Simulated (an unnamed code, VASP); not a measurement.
# Two plane-wave programs on Zr3NbTe2

INCAR

```
PREC     = Accurate       # precision mode
ENCUT    = 520            # plane-wave cutoff, eV
EDIFF    = 1E-6           # SCF threshold, eV
ISMEAR   = 0              # smearing method
SIGMA    = 0.1            # smearing width, eV
LREAL    = F              # projectors in reciprocal space
LASPH    = T              # aspherical terms in the spheres
NELM     = 80             # most SCF steps
ALGO     = Normal         # electronic algorithm
ISIF     = 2              # what is computed and relaxed
LWAVE    = F              # write WAVECAR
LCHARG   = F              # write CHGCAR
GGA      = PE             # functional
NBANDS   = 40             # bands
```

KPOINTS

```
regular mesh
0
Gamma
  6 6 2
```

The input POSCAR:

```
Zr3NbTe2
1.0
    4.2875711500      0.0000000000      0.0000000000
   -2.1437855700      3.7131455300      0.0000000000
    0.0000000000      0.0000000000      8.7801196200
Zr Nb Te
3 1 2
Direct
    0.3333333300      0.6666666700      0.5000000000
    0.6666666700      0.3333333300      0.5000000000
    0.0000000000      0.0000000000      0.0000000000
    0.0000000000      0.0000000000      0.5000000000
    0.0000000000      0.0000000000      0.7348555300
    0.0000000000      0.0000000000      0.2651444700
```

Input for the unnamed code:

```yaml
crystal:
  lattice:
    - [4.28757115, 0.0, 0.0]
    - [-2.14378557, 3.71314553, 0.0]
    - [0.0, 0.0, 8.78011962]
  atoms:
    - { symbol: Zr, position: [0.33333333, 0.66666667, 0.5] }
    - { symbol: Zr, position: [0.66666667, 0.33333333, 0.5] }
    - { symbol: Zr, position: [0.0, 0.0, 0.0] }
    - { symbol: Nb, position: [0.0, 0.0, 0.5] }
    - { symbol: Te, position: [0.0, 0.0, 0.73485553] }
    - { symbol: Te, position: [0.0, 0.0, 0.26514447] }
basis:
  ecutwfc: 420
kpoints:
  mp_grid: { grid: [6, 6, 2] }
hamiltonian:
  xc: pbe
scf:
  occupations: { method: gaussian, width: 0.1 }
  lower_state_search: "off"
output:
  forces: true
  stress: true
  eigenvalues: true
```

Alike in both runs: task single point; functional PBE; k mesh 6 × 6 × 2; occupations gaussian, width 0.1 eV; no spin polarisation.

|  | VASP | unnamed code |
| --- | --- | --- |
| version | VASP 6.6.1 | unnamed code |
| potentials or method | VASP PAW PBE potentials, release 64 (Zr_sv, Nb_sv, Te) | scalar-relativistic, plane waves, PAW |
| plane-wave cutoff (eV) | 520 | 420 |
| valence electrons in the cell | 61 | 81 |

```csv
,VASP,unnamed code,unnamed code less VASP
gap on the k mesh at the Fermi level (eV),none,none,-
rms of the force components (eV/Å),4.384,4.360,-0.0247
```

Atom by atom the forces differ by 0.025 eV/Å (rms over components). A gap of «none» marks a metal or a gap that the smearing closes. VASP's potentials hold 61 valence electrons a cell and the unnamed code's 81, so a difference there can come from the potentials and not from the codes.

Spin-orbit coupling is off throughout.

Time and hardware:

- unnamed code: 4 s of wall time on 1 thread of an Intel Xeon 6975P-C (Granite Rapids), started by `dft run input.yaml --threads 1 --pin off --max-ram 2560MiB --backend cpu --events-out ev --progress --plain --runs-dir out`.

Each time is that of a single run on a host shared with other jobs, which can slow it. A time includes anything else that the run computed. The unnamed code was a development build.
